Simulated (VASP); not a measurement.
# Al7P8 (a cell with a defect) in VASP: single point with r2SCAN

Aim: the single point of Al7P8 (a cell with a defect) with r2SCAN.

All numbers are computed with VASP 6.6.1; they aren't measurements. Logs are shortened: lines on timing, memory, paths and dates and some standing lists are left out, and cuts for length are marked.

## Step 1: The cell of the first run

The cell holds a defect, 15 atoms: a = 7.658 Å, b = 7.658 Å, c = 7.658 Å, α = 60.00°, β = 60.00°, γ = 60.00°.

## Step 2: Single point, r2SCAN, collinear spin

POSCAR

```
Al7P8
1.0
    0.0000000000      5.4152260000      5.4152260000
    5.4152260000      0.0000000000      5.4152260000
    5.4152260000      5.4152260000      0.0000000000
P Al
8 7
Direct
    0.1207152000      0.1254929000      0.1243151000
    0.1259696000      0.1256156000      0.6239616000
    0.1250989000      0.6313751000      0.1226957000
    0.1233119000      0.6200603000      0.6251643000
    0.6284508000      0.1214879000      0.1212899000
    0.6248501000      0.1312466000      0.6224559000
    0.6254154000      0.6227532000      0.1257921000
    0.6215126000      0.6266711000      0.6253195000
    0.0032738000      0.9997152000      0.4953628000
    0.0011071000      0.4994629000      0.9989796000
    0.0022735000      0.4990731000      0.5019681000
    0.5005193000      0.0061542000      0.9948636000
    0.4953411000      0.9989322000      0.5055642000
    0.4978036000      0.4969887000      0.0077043000
    0.5058650000      0.4955245000      0.5013047000
```

INCAR.step1

```
SYSTEM = Al7P8
PREC     = Accurate       ! precision mode
ENCUT    = 440            ! plane-wave cutoff, eV
ISMEAR   = 0              ! smearing method
SIGMA    = 0.05           ! smearing width, eV
LREAL    = .False.        ! projectors in reciprocal space
LASPH    = .True.         ! aspherical terms in the spheres
NELM     = 200            ! most SCF steps
ISPIN    = 2              ! spin polarisation
MAGMOM   = 0.44 0.44 0.44 0 0.44 0 0 0 0 0 0 0 0 0 0 ! initial moments
NBANDS   = 48             ! bands
GGA      = PE             ! functional
ALGO     = Normal         ! electronic algorithm
EDIFF    = 1E-5           ! SCF threshold, eV
LWAVE    = .True.         ! write WAVECAR
LCHARG   = .False.        ! write CHGCAR
GGA_COMPAT= .False.
```

INCAR.step2

```
SYSTEM = Al7P8
PREC     = Accurate       ! precision mode
ENCUT    = 440            ! plane-wave cutoff, eV
EDIFF    = 1E-6           ! SCF threshold, eV
ISMEAR   = 0              ! smearing method
SIGMA    = 0.05           ! smearing width, eV
LREAL    = .False.        ! projectors in reciprocal space
LASPH    = .True.         ! aspherical terms in the spheres
NELM     = 200            ! most SCF steps
ALGO     = Normal         ! electronic algorithm
ISIF     = 2              ! what is computed and relaxed
LWAVE    = .False.        ! write WAVECAR
LCHARG   = .False.        ! write CHGCAR
ISPIN    = 2              ! spin polarisation
MAGMOM   = 0.44 0.44 0.44 0 0.44 0 0 0 0 0 0 0 0 0 0 ! initial moments
LORBIT   = 11             ! projections on sites
METAGGA  = R2SCAN         ! meta-GGA
LMIXTAU  = .True.       
NBANDS   = 48             ! bands
ISTART   = 1            
GGA_COMPAT= .False.
```

KPOINTS

```
regular mesh
0
Gamma
  1 1 1
  0 0 0
```

Potentials or basis: VASP PAW PBE potentials, release 64 (P, Al).

On the command line:

```console
$ cat potpaw_PBE.64/P/POTCAR potpaw_PBE.64/Al/POTCAR > POTCAR
$ cp INCAR.step1 INCAR
$ mpirun -np 1 vasp_gam > vasp.out
$ cp INCAR.step2 INCAR
$ mpirun -np 1 vasp_gam > vasp.out
```

OUTCAR:

```text
SYSTEM = Al7P8
   PREC = Accurate
   ENCUT = 440
   EDIFF = 1E-6
   ISMEAR = 0
   LREAL = .False.
   LASPH = .True.
   NELM = 200
   ISIF = 2
   ISPIN = 2
   LORBIT = 11
   METAGGA = R2SCAN
   ISTART = 1

 ion  position               nearest neighbor table
   1  0.121  0.125  0.124-   9 2.32  10 2.34  12 2.38
   2  0.126  0.126  0.624-  13 2.31  11 2.34   9 2.36
   3  0.125  0.631  0.123-  14 2.33  11 2.37  10 2.37
   4  0.123  0.620  0.625-  11 2.28  10 2.34   9 2.37  15 2.39
   5  0.628  0.121  0.121-  12 2.31  14 2.35  13 2.40
   6  0.625  0.131  0.622-  15 2.28  12 2.33   9 2.37  13 2.37
   7  0.625  0.623  0.126-  14 2.32  15 2.35  10 2.35  12 2.40
   8  0.622  0.627  0.625-  15 2.32  13 2.33  11 2.38  14 2.39
   9  0.003  1.000  0.495-   1 2.32   2 2.36   6 2.37   4 2.37
  10  0.001  0.499  0.999-   4 2.34   1 2.34   7 2.35   3 2.37
  11  0.002  0.499  0.502-   4 2.28   2 2.34   3 2.37   8 2.38
  12  0.501  0.006  0.995-   5 2.31   6 2.33   1 2.38   7 2.40
  13  0.495  0.999  0.506-   2 2.31   8 2.33   6 2.37   5 2.40
  14  0.498  0.497  0.008-   7 2.32   3 2.33   5 2.35   8 2.39
  15  0.506  0.496  0.501-   6 2.28   8 2.32   7 2.35   4 2.39

  LATTYP: Found a face centered cubic cell.
 ALAT       =    10.8304520000

  Lattice vectors:

 A1 = (   0.0000000000,   5.4152260000,   5.4152260000)
 A2 = (   5.4152260000,   0.0000000000,   5.4152260000)
 A3 = (   5.4152260000,   5.4152260000,   0.0000000000)

Analysis of symmetry for initial positions (statically):
=====================================================================
 Subroutine PRICEL returns:
 Original cell was already a primitive cell.

 Routine SETGRP: Setting up the symmetry group for a
 face centered cubic supercell.

 Subroutine GETGRP returns: Found  1 space group operations
 (whereof  1 operations were pure point group operations)
 out of a pool of 48 trial point group operations.

The static configuration has the point symmetry C_1 .

Analysis of symmetry for dynamics (positions and initial velocities):
=====================================================================
 Subroutine PRICEL returns:
 Original cell was already a primitive cell.

 Routine SETGRP: Setting up the symmetry group for a
 face centered cubic supercell.

 Subroutine GETGRP returns: Found  1 space group operations
 (whereof  1 operations were pure point group operations)
 out of a pool of 48 trial point group operations.

The dynamic configuration has the point symmetry C_1 .

Analysis of structural, dynamic, and magnetic symmetry:
=====================================================================
 Subroutine PRICEL returns:
 Original cell was already a primitive cell.

 Routine SETGRP: Setting up the symmetry group for a
 face centered cubic supercell.

 Subroutine GETGRP returns: Found  1 space group operations
 (whereof  1 operations were pure point group operations)
 out of a pool of 48 trial point group operations.

The overall configuration has the point symmetry C_1 .

 Subroutine INISYM returns: Found  1 space group operations
 (whereof  1 operations are pure point group operations),
 and found     1 'primitive' translations

----------------------------------------------------------------------------------------

                                     Primitive cell

  volume of cell :     317.5995

  direct lattice vectors                    reciprocal lattice vectors
     0.000000000  5.415226000  5.415226000    -0.092332250  0.092332250  0.092332250
     5.415226000  0.000000000  5.415226000     0.092332250 -0.092332250  0.092332250
     5.415226000  5.415226000  0.000000000     0.092332250  0.092332250 -0.092332250

  length of vectors
     7.658286053  7.658286053  7.658286053     0.159924148  0.159924148  0.159924148

  position of ions in fractional coordinates (direct lattice)
     0.120715200  0.125492900  0.124315100
     0.125969600  0.125615600  0.623961600
[... 82 lines left out ...]
   NSW    =      0    number of steps for IOM
   IBRION =     -1    ionic relax: 0-MD 1-quasi-New 2-CG
   NFREE  =      0    steps in history (QN), initial steepest desc. (CG)
   ISIF   =      2    stress and relaxation
   ISYM   =      2    0-nonsym 1-usesym 2-fastsym
   POTIM  = 0.5000    time-step for ionic-motion
   TEBEG  =    0.0;   TEEND  =   0.0 temperature during run
   PSTRESS=    0.0 pullay stress
   NELECT =      61.0000    total number of electrons
   NUPDOWN=      -1.0000    fix difference up-down
   EMIN   =  10.00;   EMAX   =-10.00  energy-range for DOS
   EFERMI =   0.00;   METHOD = LEGACY
   ISMEAR =     0;   SIGMA  =   0.05  broadening in eV -4-tet -1-fermi 0-gaus
   EFERMI_NEDOS =   21; number of points for ismear=-14 and -15
   IALGO  =     38    algorithm
   IMIX   =      4    mixing-type and parameters
     AMIX     =   0.40;   BMIX     =  1.00
     AMIX_MAG =   1.60;   BMIX_MAG =  1.00
  volume/ion in A,a.u.               =      21.17       142.88
  Fermi-wavevector in a.u.,A,eV,Ry     =   0.944550  1.784940 12.138768  0.892174
  Thomas-Fermi vector in A             =   2.072365
   LORBIT       =     11    0 simple, 1 ext, 2 COOP (PROOUT), +10 PAW based schemes
   METAGGA = R2SCAN    functional components
   LHFCALC =     F    Hartree Fock is set to
   AEXX    =    0.0000 exact exchange contribution
   IVDW    =     0    specifies the selected vdW correction
   LEPSILON=     F    determine dielectric tensor
   LRPA    =     F    only Hartree local field effects (RPA)
 spin polarized calculation
 Gauss-broadening in eV      SIGMA  =   0.05
  energy-cutoff  :      440.00
  volume of cell :      317.60
 maximum number of plane-waves:      3308
 NGX is ok and might be reduce to    54
   NGX = 27   NGY = 27   NGZ = 27

 number of electron      60.9999999 magnetization       3.0000000

 Free energy of the ion-electron system (eV)
  ---------------------------------------------------
  ext. energy  EPLUGINS =         0.00000000
  ---------------------------------------------------
  free energy    TOTEN  =      -113.95979943 eV

  energy without entropy =     -113.95979943  energy(sigma->0) =     -113.95979943

 E-fermi :   4.6545     XC(G=0):  -9.3233

 val. band max:        4.3950507386   @ k =   0.0000   0.0000   0.0000
 cond. band min:       5.7477378113   @ k =   0.0000   0.0000   0.0000
 fundamental gap:      1.3526870727
 Fermi energy:         4.6545442917

 spin component 1

 k-point     1 :       0.0000    0.0000    0.0000
  band No.  band energies     occupation
      1      -7.8006      1.00000
      2      -6.1460      1.00000
      3      -6.1253      1.00000
      4      -6.1186      1.00000
      5      -5.9457      1.00000
      6      -5.3507      1.00000
[... 34 lines left out ...]
     41       7.7212      0.00000
     42       8.3308      0.00000
 Fermi energy:         4.6545442917

 spin component 2

 k-point     1 :       0.0000    0.0000    0.0000
  band No.  band energies     occupation
      1      -7.5284      1.00000
      2      -5.8064      1.00000
      3      -5.7391      1.00000
      4      -5.7107      1.00000
      5      -5.4140      1.00000
      6      -4.8551      1.00000
[... 34 lines left out ...]
     41       7.9406      0.00000
     42       8.6188      0.00000
 [bands above 42 left out]

------------------------ aborting loop because EDIFF is reached ----------------------------------------

  FORCE on cell =-STRESS in cart. coord.  units (eV):
  Direction    XX          YY          ZZ          XY          YZ          ZX
  --------------------------------------------------------------------------------------
  -------------------------------------------------------------------------------------
  Total       14.5323370     14.6552512     14.3089297      0.3802984      0.2130506      0.9156555
  in kB       73.3105182     73.9305767     72.1835071      1.9184712      1.0747650      4.6191593
  external PRESSURE =      73.1415340 kB  Pullay stress =       0.0000000 kB

 VOLUME and BASIS-vectors are now :
 -----------------------------------------------------------------------------
  energy-cutoff  :      440.00
  volume of cell :      317.60
      direct lattice vectors                 reciprocal lattice vectors
     0.000000000  5.415226000  5.415226000    -0.092332250  0.092332250  0.092332250
     5.415226000  0.000000000  5.415226000     0.092332250 -0.092332250  0.092332250
     5.415226000  5.415226000  0.000000000     0.092332250  0.092332250 -0.092332250

 POSITION                                       TOTAL-FORCE (eV/Angst)
 -----------------------------------------------------------------------------------
      1.35277      1.32689      1.33327         0.394264      0.729876      0.828151
      4.05913      4.06105      1.36239        -0.646544     -0.698713      0.418628
      4.08346      1.34186      4.09648        -0.588286      0.628563     -0.847957
      6.74317      4.05317      4.02553         0.283985      0.247061      0.452799
      1.31470      4.06002      4.06109         0.968741     -0.340822     -0.688196
      4.08147      6.75444      4.09443        -0.528159      0.376250     -0.306993
      4.05354      4.06796      6.75912         0.153380     -0.055282      0.339808
      6.77981      6.75188      6.75920         0.206670      0.524399      0.078838
      8.09619      2.70023      5.43141         0.151242      0.141454     -0.592898
      8.11440      5.41570      2.71070         0.191857     -0.390249     -0.027097
      5.42086      2.73058      2.71491         0.221006     -0.585995     -0.235387
      5.42074      8.09784      2.74375        -0.473633      0.128593     -0.533659
      8.14719      5.42013      8.09183        -0.334288      0.263997      0.422528
      2.73303      2.73744      5.38703        -0.357951     -0.274038      0.581186
      5.39806      5.45405      5.42275         0.357715     -0.695094      0.110248
 -----------------------------------------------------------------------------------
    total drift:                                0.009274     -0.004452      0.001938

  FREE ENERGIE OF THE ION-ELECTRON SYSTEM (eV)
  ---------------------------------------------------
  free  energy   TOTEN  =      -113.9597994329 eV

  energy  without entropy=     -113.9597994329  energy(sigma->0) =     -113.95979943

 total charge

# of ion       s       p       d       tot
------------------------------------------
    1        0.986   1.619   0.000   2.605
    2        0.985   1.627   0.000   2.612
    3        0.987   1.610   0.000   2.597
    4        0.931   1.788   0.000   2.718
    5        0.987   1.613   0.000   2.600
    6        0.932   1.795   0.000   2.727
    7        0.930   1.781   0.000   2.711
    8        0.930   1.781   0.000   2.711
    9        0.344   0.424   0.000   0.768
   10        0.344   0.427   0.000   0.771
   11        0.346   0.431   0.000   0.777
   12        0.344   0.426   0.000   0.770
   13        0.344   0.426   0.000   0.771
   14        0.345   0.429   0.000   0.774
   15        0.343   0.437   0.000   0.780
--------------------------------------------------
tot         10.078  16.614   0.000  26.692

 magnetization (x)

# of ion       s       p       d       tot
------------------------------------------
    1        0.032   0.366   0.000   0.399
    2        0.031   0.363   0.000   0.394
    3        0.033   0.372   0.000   0.405
    4       -0.001   0.002   0.000   0.001
    5        0.033   0.372   0.000   0.404
    6       -0.001   0.001   0.000   0.001
    7       -0.001   0.002   0.000   0.001
    8       -0.001   0.003   0.000   0.002
    9       -0.006  -0.006   0.000  -0.012
   10       -0.006  -0.005   0.000  -0.012
   11       -0.006  -0.006   0.000  -0.012
   12       -0.006  -0.005   0.000  -0.012
   13       -0.006  -0.006   0.000  -0.012
   14       -0.006  -0.006   0.000  -0.012
   15       -0.000   0.000   0.000  -0.000
--------------------------------------------------
tot          0.087   1.447   0.000   1.535
```

It took 1.8 min on 1 thread of Intel Xeon 6975P-C (Granite Rapids), shared host; peak memory 0.54 GiB.

Results:

```
Free energy                                           : -113.9598 eV
Pressure                                              : 7.3 GPa
Largest force                                         : 1.236 eV/Å
Net moment                                            : 3.00 μB per cell
Site moments                                          : P +0.40, +0.39, +0.41, +0.00 (each value once); Al -0.01, -0.00 (each value once) μB
Valence electrons inside the program's atomic spheres : P 2.60, 2.61, 2.72, 2.73, 2.71 (each value once); Al 0.77, 0.78 (each value once)
```

Forces in eV/Å, atoms in the order of the input:
```
P    0.394  0.730  0.828
P   -0.647 -0.699  0.419
P   -0.588  0.629 -0.848
P    0.284  0.247  0.453
P    0.969 -0.341 -0.688
P   -0.528  0.376 -0.307
P    0.153 -0.055  0.340
P    0.207  0.524  0.079
Al   0.151  0.141 -0.593
Al   0.192 -0.390 -0.027
Al   0.221 -0.586 -0.235
Al  -0.474  0.129 -0.534
Al  -0.334  0.264  0.423
Al  -0.358 -0.274  0.581
Al   0.358 -0.695  0.110
```

Caveat: the k points lie up to 1.00 Å⁻¹ apart; the PAW data sets were made with another functional, which shifts forces and pressure a little.
